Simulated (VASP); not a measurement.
# SnO in VASP: notebook

SnO is run at these levels: PBE+D3(BJ); tasks: single point.

All numbers are computed with VASP 6.6.1; they aren't measurements. Logs are shortened: lines on timing, memory, paths and dates and some standing lists are left out, and cuts for length are marked.

## 1. The cell of the first run

The cell holds a slab with vacuum, 8 atoms: a = 3.940 Å, b = 3.376 Å, c = 22.827 Å, α = 90.00°, β = 90.00°, γ = 90.00°.

## 2. Single point, PBE+D3(BJ) (layers slid over each other)

File INCAR:

```
SYSTEM = SnO
PREC = Accurate ; ENCUT = 520
EDIFF = 1E-6 ; ISMEAR = 0
SIGMA = 0.05 ; LREAL = .FALSE.
LASPH = .TRUE. ; NELM = 120
ALGO = Normal ; ISIF = 2
LWAVE = .FALSE. ; LCHARG = .TRUE.
LDIPOL = .TRUE. ; IDIPOL = 3
DIPOL = 0.5 0.5 0.408 ; GGA = PE
IVDW = 12 ; LELF = .TRUE.
LVHAR = .TRUE. ; LVACPOTAV = .TRUE.
NBANDS = 50 ; GGA_COMPAT = .FALSE.
NELMDL = -8
```

File KPOINTS:

```
regular mesh
0
G
  7 8 1
  0 0 0
```

File POSCAR:

```
SnO
1.0
    3.9397224397      0.0000000000      0.0000000000
    0.0000000000      3.3762906050      0.0000000000
    0.0000000000      0.0000000000     22.8268132960
Sn O
4 4
Direct
    0.1289478484      0.2500000000      0.3138154483
    0.6289478484      0.7500000000      0.1971365841
    0.1289478484      0.2500000000      0.6188692707
    0.6289478484      0.7500000000      0.5021904065
    0.4310521516      0.7500000000      0.2846288212
   -0.0689478484      0.2500000000      0.2263232112
    0.4310521516      0.7500000000      0.5896826436
   -0.0689478484      0.2500000000      0.5313770336
```

Potentials or basis: VASP PAW PBE potentials, release 64 (Sn_d, O).

On the command line:

```
$ cat potpaw_PBE.64/Sn_d/POTCAR potpaw_PBE.64/O/POTCAR > POTCAR
$ mpirun -np 1 vasp_std > vasp.out
```

OUTCAR:

```text
SYSTEM = SnO
   PREC = Accurate
   ENCUT = 520
   EDIFF = 1E-6
   ISMEAR = 0
   LREAL = .FALSE.
   LASPH = .TRUE.
   NELM = 120
   ISIF = 2
   GGA = PE
   IVDW = 12
   NELMDL = -8
 IVDW          = 12

 ion  position               nearest neighbor table
   1  0.129  0.250  0.314-   6 2.14   5 2.17   5 2.17   2 3.72   2 3.72   2 3.72   2 3.72
   2  0.629  0.750  0.197-   5 2.14   6 2.17   6 2.17   1 3.72   1 3.72   1 3.72   1 3.72
   3  0.129  0.250  0.619-   8 2.14   7 2.17   7 2.17   4 3.72   4 3.72   4 3.72   4 3.72
   4  0.629  0.750  0.502-   7 2.14   8 2.17   8 2.17   3 3.72   3 3.72   3 3.72   3 3.72
   5  0.431  0.750  0.285-   2 2.14   1 2.17   1 2.17
   6  0.931  0.250  0.226-   1 2.14   2 2.17   2 2.17
   7  0.431  0.750  0.590-   4 2.14   3 2.17   3 2.17
   8  0.931  0.250  0.531-   3 2.14   4 2.17   4 2.17

  LATTYP: Found a simple orthorhombic cell.
 ALAT       =     3.3762906050
 B/A-ratio  =     1.1668789511
 C/A-ratio  =     6.7609148520

  Lattice vectors:

 A1 = (   0.0000000000,  -3.3762906050,   0.0000000000)
 A2 = (   3.9397224397,   0.0000000000,   0.0000000000)
 A3 = (   0.0000000000,   0.0000000000,  22.8268132960)

Analysis of symmetry for initial positions (statically):
=====================================================================
 Subroutine PRICEL returns:
 Original cell was already a primitive cell.

 Routine SETGRP: Setting up the symmetry group for a
 simple orthorhombic supercell.

 Subroutine GETGRP returns: Found  4 space group operations
 (whereof  1 operations were pure point group operations)
 out of a pool of  8 trial point group operations.

The static configuration has the point symmetry C_1 .
 The point group associated with its full space group is C_2v.

Analysis of symmetry for dynamics (positions and initial velocities):
=====================================================================
 Subroutine PRICEL returns:
 Original cell was already a primitive cell.

 Routine SETGRP: Setting up the symmetry group for a
 simple orthorhombic supercell.

 Subroutine GETGRP returns: Found  4 space group operations
 (whereof  1 operations were pure point group operations)
 out of a pool of  8 trial point group operations.

The dynamic configuration has the point symmetry C_1 .
 The point group associated with its full space group is C_2v.

[... 112 lines left out ...]
   ISYM   =      2    0-nonsym 1-usesym 2-fastsym
   POTIM  = 0.5000    time-step for ionic-motion
   TEBEG  =    0.0;   TEEND  =   0.0 temperature during run
   PSTRESS=    0.0 pullay stress
   NELECT =      80.0000    total number of electrons
   NUPDOWN=      -1.0000    fix difference up-down
   EMIN   =  10.00;   EMAX   =-10.00  energy-range for DOS
   EFERMI =   0.00;   METHOD = LEGACY
   ISMEAR =     0;   SIGMA  =   0.05  broadening in eV -4-tet -1-fermi 0-gaus
   EFERMI_NEDOS =   21; number of points for ismear=-14 and -15
   IALGO  =     38    algorithm
   IMIX   =      4    mixing-type and parameters
     AMIX     =   0.40;   BMIX     =  1.00
     AMIX_MAG =   1.60;   BMIX_MAG =  1.00
  volume/ion in A,a.u.               =      37.95       256.13
  Fermi-wavevector in a.u.,A,eV,Ry     =   1.049513  1.983292 14.986518  1.101478
  Thomas-Fermi vector in A             =   2.184479
   LORBIT       =      0    0 simple, 1 ext, 2 COOP (PROOUT), +10 PAW based schemes
   GGA     = PE    functional components
   LHFCALC =     F    Hartree Fock is set to
   AEXX    =    0.0000 exact exchange contribution
   IVDW    =    12    specifies the selected vdW correction
   LEPSILON=     F    determine dielectric tensor
   LRPA    =     F    only Hartree local field effects (RPA)
 non-spin polarized calculation
 Gauss-broadening in eV      SIGMA  =   0.05
  energy-cutoff  :      520.00
  volume of cell :      303.63
 maximum number of plane-waves:      8229
 NGX is ok and might be reduce to    30
   NGX = 15   NGY = 13   NGZ = 85

 dipolmoment           0.000000      0.000000      0.000089 electrons x Angstroem

 number of electron      80.0000014 magnetization

 dipolmoment           0.000000      0.000000     -0.000012 electrons x Angstroem

 Free energy of the ion-electron system (eV)
  ---------------------------------------------------
  ext. energy  EPLUGINS =         0.00000000
  ---------------------------------------------------
  free energy    TOTEN  =       -44.78480819 eV

  energy without entropy =      -44.78480819  energy(sigma->0) =      -44.78480819

 E-fermi :   0.0351     XC(G=0):  -5.6137

 val. band max:       -0.2581024526   @ k =   0.2857   0.3750   0.0000
 cond. band min:       2.2348234947   @ k =   0.4286   0.0000   0.0000
 fundamental gap:      2.4929259472
 Fermi energy:         0.0350964280

 k-point     1 :       0.0000    0.0000    0.0000
  band No.  band energies     occupation
      1     -20.8322      2.00000
      2     -20.8321      2.00000
      3     -20.5242      2.00000
      4     -20.5241      2.00000
      5     -20.4597      2.00000
      6     -20.4596      2.00000
[... 1049 lines left out ...]
     49       6.6883      0.00000
     50       6.6883      0.00000

------------------------ aborting loop because EDIFF is reached ----------------------------------------

 Edisp (eV)   -1.30942

 E8    (eV) :    -0.5817

  FORCE on cell =-STRESS in cart. coord.  units (eV):
  Direction    XX          YY          ZZ          XY          YZ          ZX
  --------------------------------------------------------------------------------------
  -------------------------------------------------------------------------------------
  Total       0.00182     0.06209    -0.27321     0.00000     0.00000     0.00000
  in kB       0.00961     0.32764    -1.44165     0.00000     0.00000     0.00000
  external pressure =       -0.37 kB  Pullay stress =        0.00 kB

 VOLUME and BASIS-vectors are now :
 -----------------------------------------------------------------------------
  energy-cutoff  :      520.00
  volume of cell :      303.63
      direct lattice vectors                 reciprocal lattice vectors
     3.939722440  0.000000000  0.000000000     0.253824988  0.000000000  0.000000000
     0.000000000  3.376290605  0.000000000     0.000000000  0.296183035  0.000000000
     0.000000000  0.000000000 22.826813296     0.000000000  0.000000000  0.043808130

 POSITION                                       TOTAL-FORCE (eV/Angst)
 -----------------------------------------------------------------------------------
      0.50802      0.84407      7.16341        -0.022051      0.000000      0.178934
      2.47788      2.53222      4.50000        -0.030728      0.000000     -0.070230
      0.50802      0.84407     14.12681        -0.030728     -0.000000      0.070230
      2.47788      2.53222     11.46341        -0.022051      0.000000     -0.178934
      1.69823      2.53222      6.49717         0.025937     -0.000000      0.009095
      3.66809      0.84407      5.16624         0.026843     -0.000000     -0.003993
      1.69823      2.53222     13.46058         0.026843     -0.000000      0.003993
      3.66809      0.84407     12.12964         0.025937      0.000000     -0.009095
 -----------------------------------------------------------------------------------
    total drift:                               -0.001155      0.000000     -0.000835

  FREE ENERGIE OF THE ION-ELECTRON SYSTEM (eV)
  ---------------------------------------------------
  free  energy   TOTEN  =       -46.0942292900 eV

  energy  without entropy=      -46.0942292900  energy(sigma->0) =      -46.09422929

 vacuum level on the upper side and lower side of the slab         5.109         5.109
```

Run time: 12 min. Hardware: 1 thread of Oxide Virtual Turin-like, shared host; peak memory 0.49 GiB.

Results:

```
Free energy                : -46.0942 eV
Largest force              : 0.180 eV/Å
Band gap on the k mesh     : 2.49 eV (least direct gap 2.80 eV)
Dispersion energy per atom : -0.164 eV
```

Forces in eV/Å, atoms in the order of the input:
```
Sn  -0.022  0.000  0.179
Sn  -0.031  0.000 -0.070
Sn  -0.031  0.000  0.070
Sn  -0.022  0.000 -0.179
O    0.026  0.000  0.009
O    0.027  0.000 -0.004
O    0.027  0.000  0.004
O    0.026  0.000 -0.009
```

Caveat: the cell differs from its parent crystal (layers slid over each other); spin-orbit coupling is left out, which moves the levels of the heavy elements.

## 3. Single point, PBE+D3(BJ) (layers slid over each other)

File INCAR:

```
ALGO     = Normal         # electronic algorithm
DIPOL    = 0.5 0.5 0.430
EDIFF    = 1E-6           # SCF threshold, eV
ENCUT    = 520            # plane-wave cutoff, eV
GGA      = PE             # functional
GGA_COMPAT= F            
IDIPOL   = 3            
ISIF     = 2              # what is computed and relaxed
ISMEAR   = 0              # smearing method
IVDW     = 12             # dispersion correction
LASPH    = T              # aspherical terms in the spheres
LCHARG   = T              # write CHGCAR
LDIPOL   = T            
LELF     = T              # ELF
LREAL    = F              # projectors in reciprocal space
LVACPOTAV= T            
LVHAR    = T            
LWAVE    = F              # write WAVECAR
NBANDS   = 50             # bands
NELM     = 120            # most SCF steps
NELMDL   = -8           
PREC     = Accurate       # precision mode
SIGMA    = 0.05           # smearing width, eV
```

File KPOINTS:

```
k-points
0
Gamma
  7 8 1
```

File POSCAR:

```
SnO
1.0
    3.9397224397      0.0000000000      0.0000000000
    0.0000000000      3.3762906050      0.0000000000
    0.0000000000      0.0000000000     22.8268132960
Sn O
4 4
Direct
    0.1289478484      0.2500000000      0.3138154483
    0.6289478484      0.7500000000      0.1971365841
    0.1289478484      0.2500000000      0.6626774005
    0.6289478484      0.7500000000      0.5459985363
    0.4310521516      0.7500000000      0.2846288212
   -0.0689478484      0.2500000000      0.2263232112
    0.4310521516      0.7500000000      0.6334907734
   -0.0689478484      0.2500000000      0.5751851634
```

Potentials or basis: VASP PAW PBE potentials, release 64 (Sn_d, O).

On the command line:

```
$ cat potpaw_PBE.64/Sn_d/POTCAR potpaw_PBE.64/O/POTCAR > POTCAR
$ mpirun -np 1 vasp_std > vasp.out
```

Run time: 12 min. Hardware: 1 thread of Oxide Virtual Turin-like, shared host; peak memory 0.5 GiB.

Results (log left out):

- Free energy: -46.0122 eV
- Largest force: 0.130 eV/Å
- Band gap on the k mesh: 2.60 eV (least direct gap 2.90 eV)
- Dispersion energy per atom: -0.156 eV

Forces on the atoms (eV/Å):
```
Sn  -0.029  0.000  0.127
Sn  -0.031  0.000 -0.076
Sn  -0.031  0.000  0.076
Sn  -0.029  0.000 -0.127
O    0.030  0.000  0.003
O    0.030  0.000  0.001
O    0.030  0.000 -0.001
O    0.030  0.000 -0.003
```

Levels at points of the mesh, in eV from the valence-band top:
```csv
k point,band 37,band 38,band 39,band 40,band 41,band 42,band 43,band 44
"(0.00, 0.00, 0.00)",-1.36,-1.34,-0.30,-0.16,3.33,3.65,3.67,4.24
"(0.00, 0.50, 0.00)",-0.28,-0.28,-0.28,-0.28,2.63,2.63,2.67,2.67
```

Caveat: the cell differs from its parent crystal (layers slid over each other); spin-orbit coupling is left out, which moves the levels of the heavy elements.
